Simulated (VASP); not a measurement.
Write the native input for VASP 6.6.1 that does the following.

| Item | Value |
| --- | --- |
| Task | single point |
| Functional | PBEsol |
| Potentials or basis | VASP PAW PBE potentials, release 64 (Mg, F, I) |
| Cutoff | 520 eV |
| k mesh | 12 × 12 × 1 |
| Occupations | fermi-dirac, width 0.02 eV |
| Spin | no spin polarisation |
| Dipole correction | yes |
| Further INCAR settings | ALGO = Normal; EDIFF = 1e-06; NBANDS = 15 |

The structure of MgIF lies in POSCAR:

```
MgIF
1.0
    3.6785839972      0.0000000000      0.0000000000
   -1.8392919986      3.1857471915      0.0000000000
    0.0000000000      0.0000000000     29.2555049944
Mg F I
1 1 1
Direct
    0.0000000000      0.0000000000      0.3196437970
    0.3333333333      0.6666666667      0.3461997455
    0.6666666667      0.3333333333      0.2570596856
```

One way to write it, as run:

INCAR

```
SYSTEM = MgIF
ALGO     = Normal         ! electronic algorithm
DIPOL    = 0.5 0.5 0.308
EDIFF    = 1E-6           ! SCF threshold, eV
ENCUT    = 520            ! plane-wave cutoff, eV
GGA      = PS             ! functional
IDIPOL   = 3            
ISIF     = 2              ! what is computed and relaxed
ISMEAR   = -1             ! smearing method
LASPH    = .TRUE.         ! aspherical terms in the spheres
LCHARG   = .TRUE.         ! write CHGCAR
LDIPOL   = .TRUE.       
LELF     = .TRUE.         ! ELF
LREAL    = .FALSE.        ! projectors in reciprocal space
LVACPOTAV= .TRUE.       
LVHAR    = .TRUE.       
LWAVE    = .FALSE.        ! write WAVECAR
NBANDS   = 15             ! bands
NELM     = 80             ! most SCF steps
PREC     = Accurate       ! precision mode
SIGMA    = 0.02           ! smearing width, eV
```

KPOINTS

```
k-points
0
G
  12 12 1
  0 0 0
```

Potentials or basis: VASP PAW PBE potentials, release 64 (Mg, F, I).

Command:

```bash
$ cat potpaw_PBE.64/Mg/POTCAR potpaw_PBE.64/F/POTCAR potpaw_PBE.64/I/POTCAR > POTCAR
$ mpirun -np 1 vasp_std > vasp.out
```

Results of the run:

```yaml
Largest_force: 0.008 eV/Å
Band_gap_on_the_k_mesh: 1.33 eV, direct
```

Caveat: the PAW data sets were made with another functional, which shifts forces and pressure a little; spin-orbit coupling is left out, which moves the levels of the heavy elements.

Run time: 110 s on 1 thread of AMD EPYC 9R45 96-Core Processor (Zen 5) (shared host), peak memory 0.46 GiB.
